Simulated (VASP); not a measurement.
# HfB5C2 (Cm) in VASP: single point with PBE

Aim: the single point of HfB5C2 with PBE.

Everything below comes from runs of VASP 6.6.1. Logs are shortened: lines on timing, memory, paths and dates and some standing lists are left out, and cuts for length are marked.

## Step 1: The cell of the first run

It takes space group Cm (No. 8, monoclinic). The conventional cell has a = 5.147 Å, b = 3.260 Å, c = 7.817 Å, α = 90.00°, β = 102.35°, γ = 90.00°. Hf (site symmetry m) has 9 B at 2.23 to 2.62 Å and 3 C at 2.58 to 2.73 Å within 2.9 Å. Within 2.4 Å of B (site symmetry m) lie 3 B at 1.74 to 1.90 Å and 3 Hf at 2.23 to 2.31 Å. B (site symmetry m) has 3 C at 1.68 to 1.86 Å and 2 B at 1.83 Å within 2.2 Å. Within 2.2 Å of B (site symmetry 1) lie 3 B at 1.62 to 1.83 Å and 3 C at 1.68 to 1.70 Å. Within 2.2 Å of B (site symmetry m) lie 1 C at 1.65 Å and 3 B at 1.74 to 1.90 Å. Within 2.2 Å of C (site symmetry m) lie 5 B at 1.65 to 1.69 Å. C (site symmetry m) has 5 B at 1.68 to 1.86 Å within 2.2 Å.

The cell was generated, and may not be a known phase.

## Step 2: Single point, PBE

Contents of INCAR:

```
  PREC = Accurate
  ENCUT = 600
  EDIFF = 1E-6
  ISMEAR = 0
  SIGMA = 0.1
  LREAL = False
  LASPH = True
  NELM = 120
  ALGO = Normal
  ISIF = 2
  LWAVE = False
  LCHARG = False
  GGA = PE
  NBANDS = 26
  GGA_COMPAT = False
```

Contents of KPOINTS:

```
Automatic mesh
0
Gamma
  6 6 2
```

Contents of POSCAR:

```
HfB5C2
1.0
    2.5733663164     -1.6302263711      0.0000000000
    2.5733663164      1.6302263711      0.0000000000
   -1.6715908649      0.0000000000      7.6357592568
Hf B C
1 5 2
Direct
    0.5310109584      0.5310109584      0.9386843247
    0.9262904842      0.9262904842      0.1224026540
    0.0978205446      0.0978205446      0.6923581415
    0.8845767854      0.3827214542      0.4892892945
    0.2719138543      0.2719138543      0.1772672592
    0.3827214542      0.8845767854      0.4892892945
    0.3540563356      0.3540563356      0.3936349668
    0.7671875832      0.7671875832      0.6786421247
```

Potentials or basis: VASP PAW PBE potentials, release 64 (Hf_pv, B, C).

Command:

```bash
cat potpaw_PBE.64/Hf_pv/POTCAR potpaw_PBE.64/B/POTCAR potpaw_PBE.64/C/POTCAR > POTCAR
mpirun -np 1 vasp_std > vasp.out
```

OUTCAR:

```text
PREC = Accurate
   ENCUT = 600
   EDIFF = 1E-6
   ISMEAR = 0
   LREAL = False
   LASPH = True
   NELM = 120
   ISIF = 2
   GGA = PE

 ion  position               nearest neighbor table
   1  0.531  0.531  0.939-   2 2.23   2 2.31   2 2.31   5 2.51   8 2.58   5 2.59   5 2.59   3 2.60
                             3 2.60   3 2.62   8 2.73   8 2.73
   2  0.926  0.926  0.122-   5 1.74   5 1.90   5 1.90   1 2.23   1 2.31   1 2.31
   3  0.098  0.098  0.692-   8 1.68   6 1.83   4 1.83   8 1.86   8 1.86   1 2.60   1 2.60   1 2.62

   4  0.885  0.383  0.489-   6 1.62   6 1.64   7 1.68   7 1.69   8 1.70   3 1.83
   5  0.272  0.272  0.177-   7 1.65   2 1.74   2 1.90   2 1.90   1 2.51   1 2.59   1 2.59
   6  0.383  0.885  0.489-   4 1.62   4 1.64   7 1.68   7 1.69   8 1.70   3 1.83
   7  0.354  0.354  0.394-   5 1.65   6 1.68   4 1.68   4 1.69   6 1.69
   8  0.767  0.767  0.679-   3 1.68   4 1.70   6 1.70   3 1.86   3 1.86   1 2.58   1 2.73   1 2.73

  LATTYP: Found a base centered monoclinic cell.
 ALAT       =     5.1467326328
 B/A-ratio  =     0.6334995374
 C/A-ratio  =     1.5187474767
 COS(beta)  =    -0.2138517517

  Lattice vectors:

 A1 = (   2.5733663164,  -1.6302263711,   0.0000000000)
 A2 = (   2.5733663164,   1.6302263711,   0.0000000000)
 A3 = (  -1.6715908649,   0.0000000000,   7.6357592568)

Analysis of symmetry for initial positions (statically):
=====================================================================
 Subroutine PRICEL returns:
 Original cell was already a primitive cell.

 Routine SETGRP: Setting up the symmetry group for a
 base centered monoclinic supercell.

 Subroutine GETGRP returns: Found  2 space group operations
 (whereof  2 operations were pure point group operations)
 out of a pool of  4 trial point group operations.

The static configuration has the point symmetry C_1h.

Analysis of symmetry for dynamics (positions and initial velocities):
=====================================================================
 Subroutine PRICEL returns:
 Original cell was already a primitive cell.

 Routine SETGRP: Setting up the symmetry group for a
 base centered monoclinic supercell.

 Subroutine GETGRP returns: Found  2 space group operations
 (whereof  2 operations were pure point group operations)
 out of a pool of  4 trial point group operations.

The dynamic configuration has the point symmetry C_1h.

 Subroutine INISYM returns: Found  2 space group operations
 (whereof  2 operations are pure point group operations),
 and found     1 'primitive' translations

----------------------------------------------------------------------------------------

                                     Primitive cell

  volume of cell :      64.0666

  direct lattice vectors                    reciprocal lattice vectors
     2.573366316 -1.630226371  0.000000000     0.194298028 -0.306705872  0.042534972
     2.573366316  1.630226371  0.000000000     0.194298028  0.306705872  0.042534972
    -1.671590865  0.000000000  7.635759257     0.000000000  0.000000000  0.130962746

  length of vectors
     3.046284987  3.046284987  7.816587200     0.365553606  0.365553606  0.130962746

  position of ions in fractional coordinates (direct lattice)
     0.531010958  0.531010958  0.938684325
     0.926290484  0.926290484  0.122402654
     0.097820545  0.097820545  0.692358142
     0.884576785  0.382721454  0.489289294
     0.271913854  0.271913854  0.177267259
     0.382721454  0.884576785  0.489289294
     0.354056336  0.354056336  0.393634967
     0.767187583  0.767187583  0.678642125

  ion indices of the primitive-cell ions
   primitive index   ion index
                 1           1
                 2           2
                 3           3
                 4           4
                 5           5
                 6           6
                 7           7
                 8           8

----------------------------------------------------------------------------------------

 KPOINTS: Automatic mesh

Automatic generation of k-mesh.
 Grid dimensions read from file:
 generate k-points for:    6    6    2

 Generating k-lattice:

  Cartesian coordinates                     Fractional coordinates (reciprocal lattice)
     0.032383005 -0.051117645  0.007089162     0.166666667  0.000000000 -0.000000000
     0.032383005  0.051117645  0.007089162     0.000000000  0.166666667 -0.000000000
     0.000000000  0.000000000  0.065481373     0.000000000  0.000000000  0.500000000

  Length of vectors
     0.060925601  0.060925601  0.065481373

  Shift w.r.t. Gamma in fractional coordinates (k-lattice)
     0.000000000  0.000000000  0.000000000

 Subroutine IBZKPT returns following result:
 ===========================================

 Found     26 irreducible k-points:

 Following reciprocal coordinates:
            Coordinates               Weight
  0.000000  0.000000  0.000000      1.000000
  0.166667  0.000000 -0.000000      4.000000
  0.333333  0.000000  0.000000      4.000000
  0.500000  0.000000 -0.000000      2.000000
  0.166667  0.166667 -0.000000      2.000000
  0.333333  0.166667 -0.000000      4.000000
[... 16 lines left out ...]
  0.333333  0.333333  0.500000      2.000000
  0.500000  0.333333  0.500000      4.000000
 [... further k-points ...]
   k-points           NKPTS =     26   k-points in BZ     NKDIM =     26   number of bands    NBANDS=     26
   number of dos      NEDOS =    301   number of ions     NIONS =      8
   total plane-waves  NPLWV =  36864
   dimension x,y,z NGX =    24 NGY =   24 NGZ =   64
   dimension x,y,z NGXF=    48 NGYF=   48 NGZF=  128
   ions per type =               1   5   2
   NGX,Y,Z   is equivalent  to a cutoff of  13.10, 13.10, 13.61 a.u.
   NGXF,Y,Z  is equivalent  to a cutoff of  26.20, 26.20, 27.22 a.u.
 SYSTEM =  unknown system
   PREC   = accura    normal or accurate (medium, high low for compatibility)
   ISTART =      0    job   : 0-new  1-cont  2-samecut
   ICHARG =      2    charge: 1-file 2-atom 10-const
   ISPIN  =      1    spin polarized calculation?
   LNONCOLLINEAR =      F non collinear calculations
   LSORBIT =      F    spin-orbit coupling
   LASPH  =      T    aspherical Exc in radial PAW
   ENCUT  =  600.0 eV  44.10 Ry    6.64 a.u.   6.08  6.08 15.61*2*pi/ulx,y,z
   NELM   =    120;   NELMIN=  2; NELMDL= -5     # of ELM steps
   EDIFF  = 0.1E-05   stopping-criterion for ELM
   LREAL  =      F    real-space projection
   EDIFFG = 0.1E-04   stopping-criterion for IOM
   NSW    =      0    number of steps for IOM
   IBRION =     -1    ionic relax: 0-MD 1-quasi-New 2-CG
   NFREE  =      0    steps in history (QN), initial steepest desc. (CG)
   ISIF   =      2    stress and relaxation
   ISYM   =      2    0-nonsym 1-usesym 2-fastsym
   POTIM  = 0.5000    time-step for ionic-motion
   TEBEG  =    0.0;   TEEND  =   0.0 temperature during run
   PSTRESS=    0.0 pullay stress
   NELECT =      33.0000    total number of electrons
   NUPDOWN=      -1.0000    fix difference up-down
   EMIN   =  10.00;   EMAX   =-10.00  energy-range for DOS
   EFERMI =   0.00;   METHOD = LEGACY
   ISMEAR =     0;   SIGMA  =   0.10  broadening in eV -4-tet -1-fermi 0-gaus
   EFERMI_NEDOS =   21; number of points for ismear=-14 and -15
   IALGO  =     38    algorithm
   IMIX   =      4    mixing-type and parameters
     AMIX     =   0.40;   BMIX     =  1.00
     AMIX_MAG =   1.60;   BMIX_MAG =  1.00
  volume/ion in A,a.u.               =       8.01        54.04
  Fermi-wavevector in a.u.,A,eV,Ry     =   1.312307  2.479901 23.431281  1.722151
  Thomas-Fermi vector in A             =   2.442709
   LORBIT       =      0    0 simple, 1 ext, 2 COOP (PROOUT), +10 PAW based schemes
   GGA     = PE    functional components
   LHFCALC =     F    Hartree Fock is set to
   AEXX    =    0.0000 exact exchange contribution
   IVDW    =     0    specifies the selected vdW correction
   LEPSILON=     F    determine dielectric tensor
   LRPA    =     F    only Hartree local field effects (RPA)
 non-spin polarized calculation
 Gauss-broadening in eV      SIGMA  =   0.10
  energy-cutoff  :      600.00
  volume of cell :       64.07
 maximum number of plane-waves:      2168
   NGX = 13   NGY = 13   NGZ = 31

 number of electron      33.0000001 magnetization

 Free energy of the ion-electron system (eV)
  ---------------------------------------------------
  ext. energy  EPLUGINS =         0.00000000
  ---------------------------------------------------
  free energy    TOTEN  =       -60.54910205 eV

  energy without entropy =      -60.53460706  energy(sigma->0) =      -60.54185455

 E-fermi :   7.6904     XC(G=0): -12.2741

 val. band max:        7.6885995404   @ k =  -0.3333   0.3333   0.5000
 cond. band min:       7.7001238016   @ k =   0.5000   0.0000   0.5000
 fundamental gap:      0.0115242612
 Fermi energy:         7.6904480893

 k-point     1 :       0.0000    0.0000    0.0000
  band No.  band energies     occupation
      1     -23.0527      2.00000
      2     -22.4277      2.00000
      3     -22.3078      2.00000
      4     -11.0924      2.00000
      5      -7.3160      2.00000
      6      -4.3814      2.00000
[... 18 lines left out ...]
     25      12.2754      0.00000
     26      13.1149      0.00000

 k-point     2 :       0.1667    0.0000   -0.0000
  band No.  band energies     occupation
      1     -23.0147      2.00000
      2     -22.6072      2.00000
      3     -22.3749      2.00000
      4     -10.6994      2.00000
      5      -7.0129      2.00000
      6      -3.8465      2.00000
[... 18 lines left out ...]
     25      13.3974      0.00000
     26      14.1223      0.00000

 k-point     3 :       0.3333    0.0000    0.0000
  band No.  band energies     occupation
      1     -23.0088      2.00000
      2     -22.9335      2.00000
      3     -22.4471      2.00000
      4      -9.5723      2.00000
      5      -6.4292      2.00000
      6      -3.8646      2.00000
[... 18 lines left out ...]
     25      14.7999      0.00000
     26      15.3202      0.00000

 k-point     4 :       0.5000    0.0000   -0.0000
  band No.  band energies     occupation
      1     -23.1984      2.00000
      2     -22.8969      2.00000
      3     -22.4792      2.00000
      4      -8.3192      2.00000
      5      -7.0734      2.00000
      6      -4.0125      2.00000
[... 18 lines left out ...]
     25      15.1440      0.00000
     26      15.5278      0.00000

 k-point     5 :       0.1667    0.1667   -0.0000
  band No.  band energies     occupation
      1     -23.0038      2.00000
      2     -22.5533      2.00000
      3     -22.4982      2.00000
      4     -10.6322      2.00000
      5      -6.9835      2.00000
      6      -3.7111      2.00000
[... 18 lines left out ...]
     25      13.3753      0.00000
     26      14.1829      0.00000

 k-point     6 :       0.3333    0.1667   -0.0000
  band No.  band energies     occupation
      1     -22.9475      2.00000
      2     -22.8959      2.00000
      3     -22.5358      2.00000
      4      -9.8058      2.00000
      5      -6.4633      2.00000
      6      -2.9140      2.00000
[... 427 lines left out ...]
 k-point    21 :      -0.3333    0.1667    0.5000
  band No.  band energies     occupation
      1     -23.0483      2.00000
      2     -22.8974      2.00000
      3     -22.6440      2.00000
      4      -8.6654      2.00000
      5      -6.3377      2.00000
      6      -4.3829      2.00000
[... 18 lines left out ...]
     25      14.5925      0.00000
     26      15.8730      0.00000

 k-point    22 :      -0.1667    0.1667    0.5000
  band No.  band energies     occupation
      1     -22.9631      2.00000
      2     -22.7929      2.00000
      3     -22.5173      2.00000
      4      -9.9856      2.00000
      5      -6.6099      2.00000
      6      -3.2015      2.00000
[... 18 lines left out ...]
     25      14.0783      0.00000
     26      14.6530      0.00000

 k-point    23 :       0.3333    0.3333    0.5000
  band No.  band energies     occupation
      1     -23.0198      2.00000
      2     -22.8989      2.00000
      3     -22.6362      2.00000
      4      -9.3130      2.00000
      5      -6.2234      2.00000
      6      -3.1926      2.00000
[... 18 lines left out ...]
     25      14.5530      0.00000
     26      15.2106      0.00000

 k-point    24 :       0.5000    0.3333    0.5000
  band No.  band energies     occupation
      1     -23.1356      2.00000
      2     -22.8621      2.00000
      3     -22.7474      2.00000
      4      -8.2075      2.00000
      5      -6.2341      2.00000
      6      -3.7575      2.00000
[... 18 lines left out ...]
     25      15.1145      0.00000
     26      15.2963      0.00000

 [... further k-points ...]

------------------------ aborting loop because EDIFF is reached ----------------------------------------

  FORCE on cell =-STRESS in cart. coord.  units (eV):
  Direction    XX          YY          ZZ          XY          YZ          ZX
  --------------------------------------------------------------------------------------
  -------------------------------------------------------------------------------------
  Total        0.9720446     -0.5426979      0.4260112      0.0000000      0.0000000      0.7524851
  in kB       24.3088839    -13.5717839     10.6536839      0.0000000      0.0000000     18.8181407
  external PRESSURE =       7.1302613 kB  Pullay stress =       0.0000000 kB

 VOLUME and BASIS-vectors are now :
 -----------------------------------------------------------------------------
  energy-cutoff  :      600.00
  volume of cell :       64.07
      direct lattice vectors                 reciprocal lattice vectors
     2.573366316 -1.630226371  0.000000000     0.194298028 -0.306705872  0.042534972
     2.573366316  1.630226371  0.000000000     0.194298028  0.306705872  0.042534972
    -1.671590865  0.000000000  7.635759257     0.000000000  0.000000000  0.130962746

 POSITION                                       TOTAL-FORCE (eV/Angst)
 -----------------------------------------------------------------------------------
      1.16388      0.00000      7.16757         0.028133      0.000000     -0.204661
      4.56276      0.00000      0.93464        -0.032080      0.000000      0.142878
     -0.65388      0.00000      5.28668        -0.124372      0.000000     -0.030435
      2.44333     -0.81814      3.73610         0.029347     -0.126549     -0.128545
      1.10315      0.00000      1.35357         0.113645      0.000000      0.042101
      2.44333      0.81814      3.73610         0.029347      0.126549     -0.128545
      1.16424      0.00000      3.00570        -0.244068      0.000000      0.084253
      2.81410      0.00000      5.18195         0.200048      0.000000      0.222954
 -----------------------------------------------------------------------------------
    total drift:                               -0.000120     -0.000000      0.000126

  FREE ENERGIE OF THE ION-ELECTRON SYSTEM (eV)
  ---------------------------------------------------
  free  energy   TOTEN  =       -60.5491020469 eV

  energy  without entropy=      -60.5346070608  energy(sigma->0) =      -60.54185455
```

It took 39 s on 1 thread of Intel Xeon 8481C, shared host; peak memory 0.21 GiB.

What came out:

- Free energy: -60.5491 eV
- Pressure: 0.7 GPa
- Largest force: 0.300 eV/Å
- Band gap on the k mesh: zero (an odd number of electrons rules out a gap without spin polarisation)

Forces on the atoms (eV/Å):
```
Hf   0.028  0.000 -0.205
B   -0.032  0.000  0.143
B   -0.124  0.000 -0.030
B    0.029 -0.127 -0.129
B    0.114  0.000  0.042
B    0.029  0.127 -0.129
C   -0.244  0.000  0.084
C    0.200  0.000  0.223
```

Stress tensor (GPa, compression positive):
```
 2.43  0.00  1.88
 0.00 -1.36  0.00
 1.88  0.00  1.07
```

Caveat: the k points lie up to 0.41 Å⁻¹ apart, too coarse for converged energies and pressures of a metal; spin-orbit coupling is left out, which moves the levels of the heavy elements; an odd number of electrons without spin polarisation forces a metal; a magnetic or distorted state may lie lower.
